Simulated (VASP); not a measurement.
# CaIrC4N4 (P-43m) in VASP: a series of runs

Runs on CaIrC4N4. Level: PBE. Tasks: single point.

Everything below comes from runs of VASP 6.6.1. Logs are shortened: lines on timing, memory, paths and dates and some standing lists are left out, and cuts for length are marked.

**1. The cell of the first run**

The structure is cubic, space group P-43m (No. 215). The conventional cell has a = 6.549 Å, b = 6.549 Å, c = 6.549 Å, α = 90.00°, β = 90.00°, γ = 90.00°. Within 3.3 Å of Ca (site symmetry -43m) lie 4 C at 2.49 Å. Within 2.7 Å of Ir (site symmetry -43m) lie 4 N at 2.01 Å. Within 1.6 Å of C (site symmetry 3m) lie 1 N at 1.17 Å. N (site symmetry 3m) has 1 C at 1.17 Å within 1.6 Å.

**2. Single point, PBE, collinear spin**

INCAR reads:

```
PREC = Accurate
ENCUT = 520
EDIFF = 1E-7
ISMEAR = 0
SIGMA = 0.1
LREAL = F
LASPH = T
NELM = 150
ALGO = Normal
ISIF = 2
LWAVE = F
LCHARG = T
ISPIN = 2
MAGMOM = 0 1 0 0 0 0 0 0 0 0
LORBIT = 11
LMAXMIX = 4
GGA = PE
LELF = T
LVHAR = T
NBANDS = 42
```

KPOINTS reads:

```
Automatic mesh
0
Gamma
  4 4 4
```

POSCAR reads:

```
CaIrC4N4
1.0
    6.5486384796      0.0000000000      0.0000000000
    0.0000000000      6.5486384796      0.0000000000
    0.0000000000      0.0000000000      6.5486384796
Ca Ir C N
1 1 4 4
Direct
    0.0000000000      0.0000000000      0.0000000000
    0.5000000000      0.5000000000      0.5000000000
    0.2193640114      0.2193640114      0.2193640114
    0.2193640114      0.7806359886      0.7806359886
    0.7806359886      0.2193640114      0.7806359886
    0.7806359886      0.7806359886      0.2193640114
    0.3229159130      0.3229159130      0.3229159130
    0.3229159130      0.6770840870      0.6770840870
    0.6770840870      0.3229159130      0.6770840870
    0.6770840870      0.6770840870      0.3229159130
```

Potentials or basis: VASP PAW PBE potentials, release 64 (Ca_sv, Ir, C, N).

On the command line:

```
$ cat potpaw_PBE.64/Ca_sv/POTCAR potpaw_PBE.64/Ir/POTCAR potpaw_PBE.64/C/POTCAR potpaw_PBE.64/N/POTCAR > POTCAR
$ mpirun -np 1 vasp_std > vasp.out
```

OUTCAR:

```text
PREC = Accurate
   ENCUT = 520
   EDIFF = 1E-7
   ISMEAR = 0
   LREAL = F
   LASPH = T
   NELM = 150
   ISIF = 2
   ISPIN = 2
   LORBIT = 11
   GGA = PE

 ion  position               nearest neighbor table
   1  0.000  0.000  0.000-   3 2.49   4 2.49   5 2.49   6 2.49
   2  0.500  0.500  0.500-   7 2.01   8 2.01   9 2.01  10 2.01
   3  0.219  0.219  0.219-   7 1.17   1 2.49
   4  0.219  0.781  0.781-   8 1.17   1 2.49
   5  0.781  0.219  0.781-   9 1.17   1 2.49
   6  0.781  0.781  0.219-  10 1.17   1 2.49
   7  0.323  0.323  0.323-   3 1.17   2 2.01
   8  0.323  0.677  0.677-   4 1.17   2 2.01
   9  0.677  0.323  0.677-   5 1.17   2 2.01
  10  0.677  0.677  0.323-   6 1.17   2 2.01

  LATTYP: Found a simple cubic cell.
 ALAT       =     6.5486384796

  Lattice vectors:

 A1 = (   6.5486384796,   0.0000000000,   0.0000000000)
 A2 = (   0.0000000000,   6.5486384796,   0.0000000000)
 A3 = (   0.0000000000,   0.0000000000,   6.5486384796)

Analysis of symmetry for initial positions (statically):
=====================================================================
 Subroutine PRICEL returns:
 Original cell was already a primitive cell.

 Routine SETGRP: Setting up the symmetry group for a
 simple cubic supercell.

 Subroutine GETGRP returns: Found 24 space group operations
 (whereof 24 operations were pure point group operations)
 out of a pool of 48 trial point group operations.

The static configuration has the point symmetry T_d .

Analysis of symmetry for dynamics (positions and initial velocities):
=====================================================================
 Subroutine PRICEL returns:
 Original cell was already a primitive cell.

 Routine SETGRP: Setting up the symmetry group for a
 simple cubic supercell.

 Subroutine GETGRP returns: Found 24 space group operations
 (whereof 24 operations were pure point group operations)
 out of a pool of 48 trial point group operations.

The dynamic configuration has the point symmetry T_d .

Analysis of structural, dynamic, and magnetic symmetry:
=====================================================================
 Subroutine PRICEL returns:
 Original cell was already a primitive cell.

 Routine SETGRP: Setting up the symmetry group for a
 simple cubic supercell.

 Subroutine GETGRP returns: Found 24 space group operations
 (whereof 24 operations were pure point group operations)
 out of a pool of 48 trial point group operations.

The overall configuration has the point symmetry T_d .

 Subroutine INISYM returns: Found 24 space group operations
 (whereof 24 operations are pure point group operations),
 and found     1 'primitive' translations

----------------------------------------------------------------------------------------

                                     Primitive cell

  volume of cell :     280.8362

  direct lattice vectors                    reciprocal lattice vectors
     6.548638480  0.000000000  0.000000000     0.152703498  0.000000000  0.000000000
     0.000000000  6.548638480  0.000000000     0.000000000  0.152703498  0.000000000
     0.000000000  0.000000000  6.548638480     0.000000000  0.000000000  0.152703498

  length of vectors
     6.548638480  6.548638480  6.548638480     0.152703498  0.152703498  0.152703498

  position of ions in fractional coordinates (direct lattice)
     0.000000000  0.000000000  0.000000000
     0.500000000  0.500000000  0.500000000
     0.219364011  0.219364011  0.219364011
     0.219364011  0.780635989  0.780635989
     0.780635989  0.219364011  0.780635989
     0.780635989  0.780635989  0.219364011
     0.322915913  0.322915913  0.322915913
     0.322915913  0.677084087  0.677084087
     0.677084087  0.322915913  0.677084087
     0.677084087  0.677084087  0.322915913

  ion indices of the primitive-cell ions
   primitive index   ion index
                 1           1
                 2           2
[... 52 lines left out ...]
   ions per type =               1   1   4   4
   NGX,Y,Z   is equivalent  to a cutoff of  12.69, 12.69, 12.69 a.u.
   NGXF,Y,Z  is equivalent  to a cutoff of  25.39, 25.39, 25.39 a.u.
 SYSTEM =  unknown system
   PREC   = accura    normal or accurate (medium, high low for compatibility)
   ISTART =      0    job   : 0-new  1-cont  2-samecut
   ICHARG =      2    charge: 1-file 2-atom 10-const
   ISPIN  =      2    spin polarized calculation?
   LNONCOLLINEAR =      F non collinear calculations
   LSORBIT =      F    spin-orbit coupling
   LASPH  =      T    aspherical Exc in radial PAW
   ENCUT  =  520.0 eV  38.22 Ry    6.18 a.u.  12.18 12.18 12.18*2*pi/ulx,y,z
   NELM   =    150;   NELMIN=  2; NELMDL= -5     # of ELM steps
   EDIFF  = 0.1E-06   stopping-criterion for ELM
   LREAL  =      F    real-space projection
   EDIFFG = 0.1E-05   stopping-criterion for IOM
   NSW    =      0    number of steps for IOM
   IBRION =     -1    ionic relax: 0-MD 1-quasi-New 2-CG
   NFREE  =      0    steps in history (QN), initial steepest desc. (CG)
   ISIF   =      2    stress and relaxation
   ISYM   =      2    0-nonsym 1-usesym 2-fastsym
   POTIM  = 0.5000    time-step for ionic-motion
   TEBEG  =    0.0;   TEEND  =   0.0 temperature during run
   PSTRESS=    0.0 pullay stress
   NELECT =      55.0000    total number of electrons
   NUPDOWN=      -1.0000    fix difference up-down
   EMIN   =  10.00;   EMAX   =-10.00  energy-range for DOS
   EFERMI =   0.00;   METHOD = LEGACY
   ISMEAR =     0;   SIGMA  =   0.10  broadening in eV -4-tet -1-fermi 0-gaus
   EFERMI_NEDOS =   21; number of points for ismear=-14 and -15
   IALGO  =     38    algorithm
   IMIX   =      4    mixing-type and parameters
     AMIX     =   0.40;   BMIX     =  1.00
     AMIX_MAG =   1.60;   BMIX_MAG =  1.00
  volume/ion in A,a.u.               =      28.08       189.52
  Fermi-wavevector in a.u.,A,eV,Ry     =   0.950703  1.796568 12.297429  0.903836
  Thomas-Fermi vector in A             =   2.079104
   LORBIT       =     11    0 simple, 1 ext, 2 COOP (PROOUT), +10 PAW based schemes
   GGA     = PE    functional components
   LHFCALC =     F    Hartree Fock is set to
   AEXX    =    0.0000 exact exchange contribution
   IVDW    =     0    specifies the selected vdW correction
   LEPSILON=     F    determine dielectric tensor
   LRPA    =     F    only Hartree local field effects (RPA)
 spin polarized calculation
 Gauss-broadening in eV      SIGMA  =   0.10
  energy-cutoff  :      520.00
  volume of cell :      280.84
 maximum number of plane-waves:      7624
 NGX is ok and might be reduce to    50

 number of electron      54.9999999 magnetization       3.0000097

 Free energy of the ion-electron system (eV)
  ---------------------------------------------------
  ext. energy  EPLUGINS =         0.00000000
  ---------------------------------------------------
  free energy    TOTEN  =       -75.84697902 eV

  energy without entropy =      -75.84697902  energy(sigma->0) =      -75.84697902

 E-fermi :  -1.3737     XC(G=0):  -6.1806

 val. band max:       -1.8842918492   @ k =   0.5000   0.5000   0.0000
 cond. band min:      -0.7475660245   @ k =   0.5000   0.5000   0.0000
 fundamental gap:      1.1367258246
 Fermi energy:        -1.3736952767

 spin component 1

 k-point     1 :       0.0000    0.0000    0.0000
  band No.  band energies     occupation
      1     -41.7230      1.00000
      2     -22.7509      1.00000
      3     -22.7509      1.00000
      4     -22.7509      1.00000
      5     -19.4650      1.00000
      6     -19.3643      1.00000
[... 409 lines left out ...]
     38       3.7813      0.00000
     39       4.6704      0.00000
 Fermi energy:        -1.3736952767

 spin component 2

 k-point     1 :       0.0000    0.0000    0.0000
  band No.  band energies     occupation
      1     -41.7168      1.00000
      2     -22.7438      1.00000
      3     -22.7438      1.00000
      4     -22.7438      1.00000
      5     -19.3268      1.00000
      6     -19.2280      1.00000
[... 409 lines left out ...]
     38       4.3420      0.00000
     39       4.8706      0.00000
 [bands above 39 left out]

------------------------ aborting loop because EDIFF is reached ----------------------------------------

  FORCE on cell =-STRESS in cart. coord.  units (eV):
  Direction    XX          YY          ZZ          XY          YZ          ZX
  --------------------------------------------------------------------------------------
  -------------------------------------------------------------------------------------
  Total        0.9397971      0.9397971      0.9397971     -0.0000000      0.0000000     -0.0000000
  in kB        5.3615657      5.3615657      5.3615657     -0.0000000      0.0000000     -0.0000000
  external PRESSURE =       5.3615657 kB  Pullay stress =       0.0000000 kB

 VOLUME and BASIS-vectors are now :
 -----------------------------------------------------------------------------
  energy-cutoff  :      520.00
  volume of cell :      280.84
      direct lattice vectors                 reciprocal lattice vectors
     6.548638480  0.000000000  0.000000000     0.152703498  0.000000000  0.000000000
     0.000000000  6.548638480  0.000000000     0.000000000  0.152703498  0.000000000
     0.000000000  0.000000000  6.548638480     0.000000000  0.000000000  0.152703498

 POSITION                                       TOTAL-FORCE (eV/Angst)
 -----------------------------------------------------------------------------------
      0.00000      0.00000      0.00000         0.000000      0.000000      0.000000
      3.27432      3.27432      3.27432         0.000000      0.000000      0.000000
      1.43654      1.43654      1.43654        -0.183641     -0.183641     -0.183641
      1.43654      5.11210      5.11210        -0.183641      0.183641      0.183641
      5.11210      1.43654      5.11210         0.183641     -0.183641      0.183641
      5.11210      5.11210      1.43654         0.183641      0.183641     -0.183641
      2.11466      2.11466      2.11466         0.157887      0.157887      0.157887
      2.11466      4.43398      4.43398         0.157887     -0.157887     -0.157887
      4.43398      2.11466      4.43398        -0.157887      0.157887     -0.157887
      4.43398      4.43398      2.11466        -0.157887     -0.157887      0.157887
 -----------------------------------------------------------------------------------
    total drift:                                0.000000      0.000000     -0.000000

  FREE ENERGIE OF THE ION-ELECTRON SYSTEM (eV)
  ---------------------------------------------------
  free  energy   TOTEN  =       -75.8469790181 eV

  energy  without entropy=      -75.8469790181  energy(sigma->0) =      -75.84697902

 total charge

# of ion       s       p       d       tot
------------------------------------------
    1        2.039   5.860   0.202   8.101
    2        0.554   0.709   6.872   8.135
    3        0.972   1.584   0.000   2.556
    4        0.972   1.584   0.000   2.556
    5        0.972   1.584   0.000   2.556
    6        0.972   1.584   0.000   2.556
    7        1.293   2.597   0.000   3.889
    8        1.293   2.597   0.000   3.889
    9        1.293   2.597   0.000   3.889
   10        1.293   2.597   0.000   3.889
--------------------------------------------------
tot         11.652  23.292   7.073  42.018

 magnetization (x)

# of ion       s       p       d       tot
------------------------------------------
    1        0.000   0.001   0.006   0.007
    2        0.018   0.198   1.714   1.930
    3        0.006   0.073   0.000   0.079
    4        0.006   0.073   0.000   0.079
    5        0.006   0.073   0.000   0.079
    6        0.006   0.073   0.000   0.079
    7        0.014   0.030   0.000   0.044
    8        0.014   0.030   0.000   0.044
    9        0.014   0.030   0.000   0.044
   10        0.014   0.030   0.000   0.044
--------------------------------------------------
tot          0.097   0.612   1.720   2.429
```

It took 3.5 min on 1 thread of Intel Xeon 6975P-C (Granite Rapids), shared host; peak memory 0.55 GiB.

Results:

| Property | Result |
| --- | --- |
| Free energy | -75.8470 eV |
| Pressure | 0.5 GPa |
| Largest force | 0.318 eV/Å |
| Band gap on the k mesh | 1.14 eV |
| Net moment | 3.00 μB per cell |
| Site moments | Ca +0.01; Ir +1.93; C +0.08; N +0.04 μB |
| Valence electrons inside the program's atomic spheres | Ca 8.10; Ir 8.13; C 2.56; N 3.89 |

Forces on the atoms (eV/Å):
```
Ca   0.000  0.000  0.000
Ir   0.000  0.000  0.000
C   -0.184 -0.184 -0.184
C   -0.184  0.184  0.184
C    0.184 -0.184  0.184
C    0.184  0.184 -0.184
N    0.158  0.158  0.158
N    0.158 -0.158 -0.158
N   -0.158  0.158 -0.158
N   -0.158 -0.158  0.158
```

Levels at points of the mesh, in eV from the valence-band top:
Spin up:
```
           k point  band 25  band 26  band 27  band 28  band 29  band 30  band 31  band 32  band 33  band 34
(0.00, 0.00, 0.00)    -1.24    -1.24    -0.08    -0.08    -0.08     3.69     3.69     3.81     3.81     3.81
(0.50, 0.00, 0.00)    -1.19    -1.13    -0.09    -0.03    -0.03     3.35     3.64     3.73     3.82     3.82
(0.50, 0.50, 0.00)    -1.16    -1.09    -0.11     0.00     0.00     3.57     3.60     3.61     3.61     4.10
(0.50, 0.50, 0.50)    -1.14    -1.14    -0.05    -0.05    -0.05     3.76     3.76     3.76     3.89     3.89
```
Spin down:
| k point | band 24 | band 25 | band 26 | band 27 | band 28 | band 29 |
| --- | --- | --- | --- | --- | --- | --- |
| (0.00, 0.00, 0.00) | -2.98 | -0.65 | -0.64 | 1.15 | 1.15 | 1.15 |
| (0.50, 0.00, 0.00) | -2.98 | -0.60 | -0.53 | 1.17 | 1.23 | 1.23 |
| (0.50, 0.50, 0.00) | -3.04 | -0.57 | -0.50 | 1.14 | 1.29 | 1.29 |
| (0.50, 0.50, 0.50) | -3.03 | -0.55 | -0.55 | 1.23 | 1.23 | 1.23 |

Caveat: spin-orbit coupling is left out, which moves the levels of the heavy elements. A k mesh can miss the band edges.

**3. Single point, PBE, collinear spin**

This run uses another cell than the first one, of 28.26 Å³/atom.

INCAR reads:

```
PREC = Accurate
ENCUT = 520
EDIFF = 1E-6
ISMEAR = 0
SIGMA = 0.02
LREAL = F
LASPH = T
NELM = 150
ALGO = Normal
ISIF = 2
LWAVE = F
LCHARG = F
ISPIN = 2
MAGMOM = 0 1.39 0 0 0 0 0 0 0 0
LORBIT = 11
LMAXMIX = 4
GGA = PE
NBANDS = 42
```

KPOINTS is that of step 2.

POSCAR reads:

```
CaIrC4N4
1.0
    6.5626344093      0.0000000000      0.0000000000
    0.0000000000      6.5626344093      0.0000000000
    0.0000000000      0.0000000000      6.5626344093
Ca Ir C N
1 1 4 4
Direct
    0.0000000000      0.0000000000      0.0000000000
    0.5000000000      0.5000000000      0.5000000000
    0.2195552452      0.2195552452      0.2195552452
    0.2195552452      0.7804447548      0.7804447548
    0.7804447548      0.2195552452      0.7804447548
    0.7804447548      0.7804447548      0.2195552452
    0.3229034549      0.3229034549      0.3229034549
    0.3229034549      0.6770965451      0.6770965451
    0.6770965451      0.3229034549      0.6770965451
    0.6770965451      0.6770965451      0.3229034549
```

Potentials or basis: VASP PAW PBE potentials, release 64 (Ca_sv, Ir, C, N).

On the command line:

```
$ cat potpaw_PBE.64/Ca_sv/POTCAR potpaw_PBE.64/Ir/POTCAR potpaw_PBE.64/C/POTCAR potpaw_PBE.64/N/POTCAR > POTCAR
$ mpirun -np 1 vasp_std > vasp.out
```

It took 3.3 min on 1 thread of Intel Xeon 6975P-C (Granite Rapids), shared host; peak memory 0.56 GiB.

It converged, with:

```yaml
Free_energy: -75.8497 eV
Pressure: 0.3 GPa
Largest_force: 0.318 eV/Å
Band_gap_on_the_k_mesh: 1.15 eV
Net_moment: 3.00 μB per cell
Site_moments: Ca +0.01; Ir +1.94; C +0.08; N +0.04 μB
Valence_electrons_inside_the_program's_atomic_spheres: Ca 8.10; Ir 8.12; C 2.56; N 3.89
```

Forces in eV/Å, atoms in the order of the input:
```
Ca   0.000  0.000  0.000
Ir   0.000  0.000  0.000
C   -0.184 -0.184 -0.184
C   -0.184  0.184  0.184
C    0.184 -0.184  0.184
C    0.184  0.184 -0.184
N    0.170  0.170  0.170
N    0.170 -0.170 -0.170
N   -0.170  0.170 -0.170
N   -0.170 -0.170  0.170
```

Levels at points of the mesh, in eV from the valence-band top:
Spin up:
```tsv
k point	band 27	band 28	band 29	band 30	band 31	band 32
(0.00, 0.00, 0.00)	-0.07	-0.07	-0.07	3.70	3.70	3.81
(0.50, 0.00, 0.00)	-0.09	-0.03	-0.03	3.36	3.65	3.73
(0.50, 0.50, 0.00)	-0.11	0.00	0.00	3.58	3.61	3.62
(0.50, 0.50, 0.50)	-0.04	-0.04	-0.04	3.77	3.77	3.77
```
Spin down:
```csv
k point,band 23,band 24,band 25,band 26,band 27,band 28,band 29,band 30
"(0.00, 0.00, 0.00)",-2.97,-2.97,-0.63,-0.63,1.16,1.16,1.16,3.80
"(0.50, 0.00, 0.00)",-2.97,-2.97,-0.58,-0.51,1.18,1.24,1.24,3.44
"(0.50, 0.50, 0.00)",-3.03,-3.02,-0.55,-0.48,1.15,1.30,1.30,3.69
"(0.50, 0.50, 0.50)",-3.02,-3.02,-0.54,-0.54,1.24,1.24,1.24,3.95
```

Caveat: spin-orbit coupling is left out, which moves the levels of the heavy elements. A k mesh can miss the band edges.
